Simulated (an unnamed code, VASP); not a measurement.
# One calculation of SiO2, two programs

The input INCAR:

```
PREC = Accurate
ENCUT = 520
EDIFF = 1E-7
ISMEAR = -1
SIGMA = 0.05
LREAL = False
LASPH = True
NELM = 80
ALGO = Normal
ISIF = 2
LWAVE = False
LCHARG = False
GGA = PS
NBANDS = 25
```

File KPOINTS:

```
regular mesh
0
Gamma
  8 8 11
```

Contents of POSCAR:

```
SiO2
1.0
    4.1947535474      0.0000000000      0.0000000000
    0.0000000000      4.1947535474      0.0000000000
    0.0000000000      0.0000000000      2.6783698455
Si O
2 4
Direct
    0.0000000000      0.0000000000      0.0000000000
    0.5000000000      0.5000000000      0.5000000000
    0.3060671464      0.3060671464      0.0000000000
    0.6939328536      0.6939328536      0.0000000000
    0.8060671464      0.1939328536      0.5000000000
    0.1939328536      0.8060671464      0.5000000000
```

Input for the unnamed code:

```yaml
crystal:
  lattice:
    - [4.1947535474, 0.0, 0.0]
    - [0.0, 4.1947535474, 0.0]
    - [0.0, 0.0, 2.6783698455]
  atoms:
    - { symbol: Si, position: [0.0, 0.0, 0.0] }
    - { symbol: Si, position: [0.5, 0.5, 0.5] }
    - { symbol: O, position: [0.3060671464, 0.3060671464, 0.0] }
    - { symbol: O, position: [0.6939328536, 0.6939328536, 0.0] }
    - { symbol: O, position: [0.8060671464, 0.1939328536, 0.5] }
    - { symbol: O, position: [0.1939328536, 0.8060671464, 0.5] }
kpoints:
  mp_grid: { grid: [8, 8, 11] }
  band_path:
    path:
      - [0.0, 0.0, 0.0]
      - [0.0, 0.5, 0.0]
      - [0.5, 0.5, 0.0]
      - [0.0, 0.0, 0.0]
      - [0.0, 0.0, 0.5]
      - [0.0, 0.5, 0.5]
      - [0.5, 0.5, 0.5]
      - [0.0, 0.0, 0.5]
      - [0.0, 0.5, 0.0]
    npoints: 14
scf:
  occupations: { method: fermi_dirac, width: 0.05 }
hamiltonian:
  xc: pbesol
  pseudopotentials: { kind: all_electron, lapw: { basis_error: 0.001 } }
output:
  forces: true
  stress: true
  eigenvalues: true
  populations: true
  dos: { projected: true, de: 0.2, e_range: [-14, 8] }
```

Alike in both runs: task single point; functional PBEsol; k mesh 8 × 8 × 11; occupations fermi-dirac, width 0.05 eV; no spin polarisation.

```csv
,VASP,unnamed code
version,VASP 6.6.1,unnamed code
potentials or method,"VASP PAW PBE potentials, release 64 (Si, O), cutoff 520 eV","all-electron LAPW, scalar-relativistic"
```

```csv
,VASP,unnamed code,unnamed code less VASP
gap on the k mesh at the Fermi level (eV),5.36,5.37,+0.007
pressure (GPa),0.7,0.0,-0.71
"traceless stress, the component that is largest in VASP (GPa)",0.62,0.02,-0.603
rms of the force components (eV/Å),0.017,0.002,-0.0149
```

VASP's potentials were made for PBE, not for PBEsol. Atom by atom the forces differ by 0.019 eV/Å (rms over components). The unnamed code ran all-electron here, and VASP with PAW potentials.

Cost of the runs:

- unnamed code: 107 s of wall time on 2 threads of an Intel Xeon at 2.5 GHz (Skylake/Cascade Lake), started by `dft run input.yaml --threads 2 --pin off --max-ram 5120MiB --backend cpu --events-out ev --progress --plain --runs-dir out`.

Each run was timed once on a host shared with other jobs, which can slow it. A run may also have computed things that aren't shown. The unnamed code was a development build. These times show the scale of the cost.
